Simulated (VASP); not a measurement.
# As (P4/mmm) in VASP: further runs

As is run at these levels: LDA; tasks: single point.

All numbers are computed with VASP 6.6.1; they aren't measurements. Logs are shortened: lines on timing, memory, paths and dates and some standing lists are left out, and cuts for length are marked.

### 1 The cell of the first run

It takes space group P4/mmm (No. 123, tetragonal). The conventional cell has a = 2.568 Å, b = 2.568 Å, c = 2.996 Å, α = 90.00°, β = 90.00°, γ = 90.00°. Within 3.4 Å of As (site symmetry 4/mmm) lie 6 As at 2.57 to 3.00 Å.

### 2 Single point, LDA

Contents of INCAR:

```
PREC = Accurate
ENCUT = 500
EDIFF = 1E-6
ISMEAR = -1
SIGMA = 0.05
LREAL = F
LASPH = T
NELM = 120
ALGO = Normal
ISIF = 2
LWAVE = F
LCHARG = F
GGA = CA
NBANDS = 8
GGA_COMPAT = F
```

Contents of KPOINTS:

```
Automatic mesh
0
Gamma
  13 13 13
```

Contents of POSCAR:

```
As
1.0
    2.5684976530      0.0000000000      0.0000000000
    0.0000000000      2.5684976530      0.0000000000
    0.0000000000      0.0000000000      2.9957692410
As
1
Direct
    0.5000000000      0.5000000000      0.5000000000
```

Potentials or basis: VASP PAW LDA potentials, release 64 (As).

Launch:

```
cat potpaw_LDA.64/As/POTCAR > POTCAR
mpirun -np 1 vasp_std > vasp.out
```

OUTCAR:

```text
PREC = Accurate
   ENCUT = 500
   EDIFF = 1E-6
   ISMEAR = -1
   LREAL = F
   LASPH = T
   NELM = 120
   ISIF = 2
   GGA = CA

 ion  position               nearest neighbor table
   1  0.500  0.500  0.500-

  LATTYP: Found a simple tetragonal cell.
 ALAT       =     2.5684976530
 C/A-ratio  =     1.1663507800

  Lattice vectors:

 A1 = (   2.5684976530,   0.0000000000,   0.0000000000)
 A2 = (   0.0000000000,   2.5684976530,   0.0000000000)
 A3 = (   0.0000000000,   0.0000000000,   2.9957692410)

Analysis of symmetry for initial positions (statically):
=====================================================================
 Subroutine PRICEL returns:
 Original cell was already a primitive cell.

 Routine SETGRP: Setting up the symmetry group for a
 simple tetragonal supercell.

 Subroutine GETGRP returns: Found 16 space group operations
 (whereof 16 operations were pure point group operations)
 out of a pool of 16 trial point group operations.

The static configuration has the point symmetry D_4h.

Analysis of symmetry for dynamics (positions and initial velocities):
=====================================================================
 Subroutine PRICEL returns:
 Original cell was already a primitive cell.

 Routine SETGRP: Setting up the symmetry group for a
 simple tetragonal supercell.

 Subroutine GETGRP returns: Found 16 space group operations
 (whereof 16 operations were pure point group operations)
 out of a pool of 16 trial point group operations.

The dynamic configuration has the point symmetry D_4h.

 Subroutine INISYM returns: Found 16 space group operations
 (whereof 16 operations are pure point group operations),
 and found     1 'primitive' translations

----------------------------------------------------------------------------------------

                                     Primitive cell

  volume of cell :      19.7636

  direct lattice vectors                    reciprocal lattice vectors
     2.568497653  0.000000000  0.000000000     0.389332651  0.000000000  0.000000000
     0.000000000  2.568497653  0.000000000     0.000000000  0.389332651  0.000000000
     0.000000000  0.000000000  2.995769241     0.000000000  0.000000000  0.333804082

  length of vectors
     2.568497653  2.568497653  2.995769241     0.389332651  0.389332651  0.333804082

  position of ions in fractional coordinates (direct lattice)
     0.500000000  0.500000000  0.500000000

  ion indices of the primitive-cell ions
   primitive index   ion index
                 1           1

----------------------------------------------------------------------------------------

 KPOINTS: Automatic mesh

Automatic generation of k-mesh.
 Grid dimensions read from file:
 generate k-points for:   13   13   13

 Generating k-lattice:

  Cartesian coordinates                     Fractional coordinates (reciprocal lattice)
     0.029948665  0.000000000  0.000000000     0.076923077  0.000000000  0.000000000
     0.000000000  0.029948665  0.000000000     0.000000000  0.076923077  0.000000000
     0.000000000  0.000000000  0.025677237     0.000000000  0.000000000  0.076923077

  Length of vectors
     0.029948665  0.029948665  0.025677237

  Shift w.r.t. Gamma in fractional coordinates (k-lattice)
     0.000000000  0.000000000  0.000000000

 Subroutine IBZKPT returns following result:
 ===========================================

 Found    196 irreducible k-points:

 Following reciprocal coordinates:
            Coordinates               Weight
  0.000000  0.000000  0.000000      1.000000
  0.076923  0.000000  0.000000      4.000000
  0.153846  0.000000  0.000000      4.000000
  0.230769  0.000000  0.000000      4.000000
  0.307692  0.000000  0.000000      4.000000
  0.384615  0.000000  0.000000      4.000000
[... 16 lines left out ...]
  0.307692  0.307692  0.000000      4.000000
  0.384615  0.307692  0.000000      8.000000
 [... further k-points ...]
   k-points           NKPTS =    196   k-points in BZ     NKDIM =    196   number of bands    NBANDS=      8
   number of dos      NEDOS =    301   number of ions     NIONS =      1
   total plane-waves  NPLWV =   9600
   dimension x,y,z NGX =    20 NGY =   20 NGZ =   24
   dimension x,y,z NGXF=    40 NGYF=   40 NGZF=   48
   ions per type =               1
   NGX,Y,Z   is equivalent  to a cutoff of  12.94, 12.94, 13.32 a.u.
   NGXF,Y,Z  is equivalent  to a cutoff of  25.89, 25.89, 26.64 a.u.
 SYSTEM =  unknown system
   PREC   = accura    normal or accurate (medium, high low for compatibility)
   ISTART =      0    job   : 0-new  1-cont  2-samecut
   ICHARG =      2    charge: 1-file 2-atom 10-const
   ISPIN  =      1    spin polarized calculation?
   LNONCOLLINEAR =      F non collinear calculations
   LSORBIT =      F    spin-orbit coupling
   LASPH  =      T    aspherical Exc in radial PAW
   ENCUT  =  500.0 eV  36.75 Ry    6.06 a.u.   4.68  4.68  5.46*2*pi/ulx,y,z
   NELM   =    120;   NELMIN=  2; NELMDL= -5     # of ELM steps
   EDIFF  = 0.1E-05   stopping-criterion for ELM
   LREAL  =      F    real-space projection
   EDIFFG = 0.1E-04   stopping-criterion for IOM
   NSW    =      0    number of steps for IOM
   IBRION =     -1    ionic relax: 0-MD 1-quasi-New 2-CG
   NFREE  =      0    steps in history (QN), initial steepest desc. (CG)
   ISIF   =      2    stress and relaxation
   ISYM   =      2    0-nonsym 1-usesym 2-fastsym
   POTIM  = 0.5000    time-step for ionic-motion
   TEBEG  =    0.0;   TEEND  =   0.0 temperature during run
   PSTRESS=    0.0 pullay stress
   NELECT =       5.0000    total number of electrons
   NUPDOWN=      -1.0000    fix difference up-down
   EMIN   =  10.00;   EMAX   =-10.00  energy-range for DOS
   EFERMI =   0.00;   METHOD = LEGACY
   ISMEAR =    -1;   SIGMA  =   0.05  broadening in eV -4-tet -1-fermi 0-gaus
   EFERMI_NEDOS =   21; number of points for ismear=-14 and -15
   IALGO  =     38    algorithm
   IMIX   =      4    mixing-type and parameters
     AMIX     =   0.40;   BMIX     =  1.00
     AMIX_MAG =   1.60;   BMIX_MAG =  1.00
  volume/ion in A,a.u.               =      19.76       133.37
  Fermi-wavevector in a.u.,A,eV,Ry     =   1.035403  1.956627 14.586243  1.072059
  Thomas-Fermi vector in A             =   2.169744
   LORBIT       =      0    0 simple, 1 ext, 2 COOP (PROOUT), +10 PAW based schemes
   GGA     = CA    functional components
   LHFCALC =     F    Hartree Fock is set to
   AEXX    =    0.0000 exact exchange contribution
   IVDW    =     0    specifies the selected vdW correction
   LEPSILON=     F    determine dielectric tensor
   LRPA    =     F    only Hartree local field effects (RPA)
 non-spin polarized calculation
  energy-cutoff  :      500.00
  volume of cell :       19.76
 maximum number of plane-waves:       516
 NGX is ok and might be reduce to    20

 number of electron       5.0000000 magnetization

 Free energy of the ion-electron system (eV)
  ---------------------------------------------------
  ext. energy  EPLUGINS =         0.00000000
  ---------------------------------------------------
  free energy    TOTEN  =        -5.17588033 eV

  energy without entropy =       -5.17210871  energy(sigma->0) =       -5.17399452

 E-fermi :   5.9432     XC(G=0): -10.5656

 val. band max:        5.8986963458   @ k =   0.2308   0.1538   0.1538
 cond. band min:       5.9446312835   @ k =   0.4615   0.0000   0.2308
 fundamental gap:      0.0459349377
 Fermi energy:         5.9432459281

 k-point     1 :       0.0000    0.0000    0.0000
  band No.  band energies     occupation
      1      -9.2620      2.00000
      2       6.8844      0.00000
      3      11.7437      0.00000
      4      11.7437      0.00000
      5      12.0271      0.00000
      6      15.6776      0.00000
      7      18.1013      0.00000
      8      29.8085      0.00000

 k-point     2 :       0.0769    0.0000    0.0000
  band No.  band energies     occupation
      1      -9.1354      2.00000
      2       7.0015      0.00000
      3      10.1046      0.00000
      4      11.8597      0.00000
      5      12.1780      0.00000
      6      16.5341      0.00000
      7      19.1301      0.00000
      8      27.5822      0.00000

 k-point     3 :       0.1538    0.0000    0.0000
  band No.  band energies     occupation
      1      -8.7576      2.00000
      2       7.3454      0.00000
      3       7.4473      0.00000
      4      12.1997      0.00000
      5      12.5434      0.00000
      6      17.2199      0.00000
      7      21.8358      0.00000
      8      24.8885      0.00000

 k-point     4 :       0.2308    0.0000    0.0000
  band No.  band energies     occupation
      1      -8.1366      2.00000
      2       4.8178      2.00000
      3       7.8904      0.00000
      4      12.7364      0.00000
      5      13.1447      0.00000
      6      17.8267      0.00000
      7      22.4253      0.00000
      8      24.0299      0.00000

 k-point     5 :       0.3077    0.0000    0.0000
  band No.  band energies     occupation
      1      -7.2952      2.00000
      2       2.4149      2.00000
      3       8.5790      0.00000
      4      13.4102      0.00000
      5      13.9737      0.00000
      6      18.4915      0.00000
      7      20.2891      0.00000
      8      22.9028      0.00000
[... 177 lines left out ...]
 k-point    22 :       0.4615    0.2308    0.0000
  band No.  band energies     occupation
      1      -4.3052      2.00000
      2       0.0074      2.00000
      3       8.1419      0.00000
      4      10.7656      0.00000
      5      14.0391      0.00000
      6      17.6482      0.00000
      7      18.6421      0.00000
      8      19.9722      0.00000

 k-point    23 :       0.3077    0.3077    0.0000
  band No.  band energies     occupation
      1      -5.3252      2.00000
      2       3.7012      2.00000
      3       4.8299      2.00000
      4      10.2499      0.00000
      5      14.4564      0.00000
      6      16.5827      0.00000
      7      21.6388      0.00000
      8      22.3931      0.00000

 k-point    24 :       0.3846    0.3077    0.0000
  band No.  band energies     occupation
      1      -4.3262      2.00000
      2       2.1125      2.00000
      3       5.1864      2.00000
      4      10.9440      0.00000
      5      12.9136      0.00000
      6      17.3875      0.00000
      7      20.3207      0.00000
      8      22.4052      0.00000

 [... further k-points ...]

------------------------ aborting loop because EDIFF is reached ----------------------------------------

  FORCE on cell =-STRESS in cart. coord.  units (eV):
  Direction    XX          YY          ZZ          XY          YZ          ZX
  --------------------------------------------------------------------------------------
  -------------------------------------------------------------------------------------
  Total        1.0264442      1.0264442     -1.7724232      0.0000000      0.0000000      0.0000000
  in kB       83.2107117     83.2107117   -143.6849557      0.0000000      0.0000000      0.0000000
  external PRESSURE =       7.5788226 kB  Pullay stress =       0.0000000 kB

 VOLUME and BASIS-vectors are now :
 -----------------------------------------------------------------------------
  energy-cutoff  :      500.00
  volume of cell :       19.76
      direct lattice vectors                 reciprocal lattice vectors
     2.568497653  0.000000000  0.000000000     0.389332651  0.000000000  0.000000000
     0.000000000  2.568497653  0.000000000     0.000000000  0.389332651  0.000000000
     0.000000000  0.000000000  2.995769241     0.000000000  0.000000000  0.333804082

 POSITION                                       TOTAL-FORCE (eV/Angst)
 -----------------------------------------------------------------------------------
      1.28425      1.28425      1.49788         0.000000      0.000000      0.000000
 -----------------------------------------------------------------------------------
    total drift:                                0.000000      0.000000     -0.000000

  FREE ENERGIE OF THE ION-ELECTRON SYSTEM (eV)
  ---------------------------------------------------
  free  energy   TOTEN  =        -5.1758803345 eV

  energy  without entropy=       -5.1721087114  energy(sigma->0) =       -5.17399452
```

It took 11 s on 1 thread of AMD EPYC 7R13 (Zen 3), shared host; peak memory 0.1 GiB.

What came out:

```
Free energy            : -5.1759 eV
Pressure               : 0.8 GPa
Band gap on the k mesh : zero (an odd number of electrons rules out a gap without spin polarisation)
```

Caveat: the stress differs along the axes, from -14 to 8 GPa; an odd number of electrons without spin polarisation forces a metal; a magnetic or distorted state may lie lower.

### 3 Single point, LDA

Contents of INCAR:

```
SYSTEM = As
PREC = Accurate ; ENCUT = 500
EDIFF = 1E-6 ; ISMEAR = -1
SIGMA = 0.05 ; LREAL = .FALSE.
LASPH = .TRUE. ; NELM = 120
ALGO = Normal ; ISIF = 2
LWAVE = .FALSE. ; LCHARG = .FALSE.
NBANDS = 8 ; GGA_COMPAT = .FALSE.
```

Contents of KPOINTS:

```
regular mesh
0
G
  13 13 13
  0 0 0
```

Contents of POSCAR:

```
As
1.0
    2.6135590153      0.0000000000      0.0000000000
    0.0000000000      2.6135590153      0.0000000000
    0.0000000000      0.0000000000      2.8933573912
As
1
Direct
    0.5000000000      0.5000000000      0.5000000000
```

Potentials or basis: VASP PAW LDA potentials, release 64 (As).

Launch:

```
cat potpaw_LDA.64/As/POTCAR > POTCAR
mpirun -np 1 vasp_std > vasp.out
```

OUTCAR:

```text
SYSTEM = As
   PREC = Accurate
   ENCUT = 500
   EDIFF = 1E-6
   ISMEAR = -1
   LREAL = .FALSE.
   LASPH = .TRUE.
   NELM = 120
   ISIF = 2

 ion  position               nearest neighbor table
   1  0.500  0.500  0.500-

  LATTYP: Found a simple tetragonal cell.
 ALAT       =     2.6135590153
 C/A-ratio  =     1.1070564599

  Lattice vectors:

 A1 = (   2.6135590153,   0.0000000000,   0.0000000000)
 A2 = (   0.0000000000,   2.6135590153,   0.0000000000)
 A3 = (   0.0000000000,   0.0000000000,   2.8933573912)

[... 443 lines left out ...]
 [... further k-points ...]

------------------------ aborting loop because EDIFF is reached ----------------------------------------

  FORCE on cell =-STRESS in cart. coord.  units (eV):
  Direction    XX          YY          ZZ          XY          YZ          ZX
  --------------------------------------------------------------------------------------
  -------------------------------------------------------------------------------------
  Total        0.5014731      0.5014731     -1.4564962      0.0000000      0.0000000      0.0000000
  in kB       40.6528978     40.6528978   -118.0737136      0.0000000      0.0000000      0.0000000
  external PRESSURE =     -12.2559727 kB  Pullay stress =       0.0000000 kB

 VOLUME and BASIS-vectors are now :
 -----------------------------------------------------------------------------
  energy-cutoff  :      500.00
  volume of cell :       19.76
      direct lattice vectors                 reciprocal lattice vectors
     2.613559015  0.000000000  0.000000000     0.382620019  0.000000000  0.000000000
     0.000000000  2.613559015  0.000000000     0.000000000  0.382620019  0.000000000
     0.000000000  0.000000000  2.893357391     0.000000000  0.000000000  0.345619246

 POSITION                                       TOTAL-FORCE (eV/Angst)
 -----------------------------------------------------------------------------------
      1.30678      1.30678      1.44668         0.000000      0.000000      0.000000
 -----------------------------------------------------------------------------------
    total drift:                                0.000000      0.000000     -0.000000

  FREE ENERGIE OF THE ION-ELECTRON SYSTEM (eV)
  ---------------------------------------------------
  free  energy   TOTEN  =        -5.2589382366 eV

  energy  without entropy=       -5.2561355524  energy(sigma->0) =       -5.25753689
```

stdout:

```text
POSCAR found type information on POSCAR As
 POSCAR found :  1 types and       1 ions
 scaLAPACK will be used
 LDA part: xc-table for (Slater(with rela. corr.)+CA(PZ))
 , standard interpolation
 POSCAR, INCAR and KPOINTS ok, starting setup
 FFT: planning ... GRIDC
 FFT: planning ... GRID_SOFT
 FFT: planning ... GRID
 WAVECAR not read
 entering main loop
```

It took 11 s on 1 thread of AMD EPYC 7R13 (Zen 3), shared host; peak memory 0.1 GiB.

Results:

```yaml
Free_energy: -5.2589 eV
Pressure: -1.2 GPa
Band_gap_on_the_k_mesh: zero (an odd number of electrons rules out a gap without spin polarisation)
```

Levels at points of the mesh, in eV from the Fermi level:
| k point | band 1 | band 2 | band 3 | band 4 | band 5 | band 6 | band 7 |
| --- | --- | --- | --- | --- | --- | --- | --- |
| (0.00, 0.00, 0.00) | -15.07 | 1.95 | 5.24 | 5.24 | 7.00 | 9.36 | 11.43 |

Caveat: the stress differs along the axes, from -12 to 4 GPa; an odd number of electrons without spin polarisation forces a metal; a magnetic or distorted state may lie lower.

### 4 Single point, LDA

Contents of INCAR:

```
PREC = Accurate
ENCUT = 500
EDIFF = 1E-6
ISMEAR = -1
SIGMA = 0.05
LREAL = False
LASPH = True
NELM = 120
ALGO = Normal
ISIF = 2
LWAVE = False
LCHARG = False
NBANDS = 8
GGA_COMPAT = False
```

Contents of KPOINTS:

```
Automatic mesh
0
Gamma
  13 13 13
```

Contents of POSCAR:

```
As
1.0
    2.7938044647      0.0000000000      0.0000000000
    0.0000000000      2.7938044647      0.0000000000
    0.0000000000      0.0000000000      2.5320640645
As
1
Direct
    0.5000000000      0.5000000000      0.5000000000
```

Launch:

```
cat potpaw_LDA.64/As/POTCAR > POTCAR
mpirun -np 1 vasp_std > vasp.out
```

Wall time 9.1 s (1 thread of AMD EPYC 7R13 (Zen 3), shared host); peak memory 0.1 GiB.

The run converged. Its results:

```
Free energy            : -5.2441 eV
Pressure               : -0.9 GPa
Band gap on the k mesh : zero (an odd number of electrons rules out a gap without spin polarisation)
```

Stress tensor (GPa, compression positive):
```
-7.45  0.00  0.00
 0.00 -7.45  0.00
 0.00  0.00 12.14
```

Levels at points of the mesh, in eV from the Fermi level:
```csv
k point,band 1,band 2,band 3,band 4,band 5
"(0.00, 0.00, 0.00)",-15.03,3.00,3.00,6.57,7.86
```

Caveat: the stress differs along the axes, from -7 to 12 GPa; an odd number of electrons without spin polarisation forces a metal; a magnetic or distorted state may lie lower.

### 5 Single point, LDA

Contents of INCAR:

```
SYSTEM = As
PREC = Accurate
ENCUT = 500
EDIFF = 1E-6
ISMEAR = -1
SIGMA = 0.05
LREAL = .FALSE.
LASPH = .TRUE.
NELM = 120
ALGO = Normal
ISIF = 2
LWAVE = .FALSE.
LCHARG = .FALSE.
GGA = CA
NBANDS = 8
GGA_COMPAT = .FALSE.
```

Contents of KPOINTS:

```
Automatic mesh
0
G
  13 13 13
  0 0 0
```

Contents of POSCAR:

```
As
1.0
    2.8388658270      0.0000000000      0.0000000000
    0.0000000000      2.8388658270      0.0000000000
    0.0000000000      0.0000000000      2.4523190385
As
1
Direct
    0.5000000000      0.5000000000      0.5000000000
```

Launch:

```
cat potpaw_LDA.64/As/POTCAR > POTCAR
mpirun -np 1 vasp_std > vasp.out
```

It took 12 s on 1 thread of AMD EPYC 7R13 (Zen 3), shared host; peak memory 0.11 GiB.

The run converged. Its results:

- Free energy: -5.1484 eV
- Pressure: 1.2 GPa
- Band gap on the k mesh: zero (an odd number of electrons rules out a gap without spin polarisation)

Stress tensor (GPa, compression positive):
```
-8.10  0.00  0.00
 0.00 -8.10  0.00
 0.00  0.00 19.91
```

Levels at points of the mesh, in eV from the Fermi level:
```
           k point  band 1  band 2  band 3  band 4  band 5  band 6  band 7
(0.00, 0.00, 0.00)  -15.12    2.44    2.44    7.49    7.50    7.90   13.17
```

Caveat: the stress differs along the axes, from -8 to 20 GPa; an odd number of electrons without spin polarisation forces a metal; a magnetic or distorted state may lie lower.

### 6 Overview

| cell | gap on the mesh (eV) | pressure (GPa) |
| --- | --- | --- |
| a = 2.568, b = 2.568, c = 2.996 Å, 1 atom | none | 0.8 |
| a = 2.614, b = 2.614, c = 2.893 Å, 1 atom | none | -1.2 |
| a = 2.794, b = 2.794, c = 2.532 Å, 1 atom | none | -0.9 |
| a = 2.839, b = 2.839, c = 2.452 Å, 1 atom | none | 1.2 |

Alike in all rows: task single point; level LDA; potentials or basis VASP PAW LDA potentials, release 64 (As); no spin polarisation; k mesh 13 × 13 × 13; cutoff (eV) 500; smearing fermi-dirac 0.05 eV.

Caveats: an odd number of electrons without spin polarisation forces a metal; a magnetic or distorted state may lie lower; the stress differs along the axes, from -14 to 8 GPa (at least some runs); the stress differs along the axes, from -12 to 4 GPa (at least some runs); the stress differs along the axes, from -7 to 12 GPa (at least some runs); the stress differs along the axes, from -8 to 20 GPa (at least some runs).

Absolute energies hang on the potentials; compare differences alone.

The gap in the log of VASP goes by the Fermi energy; the results here count the filled bands.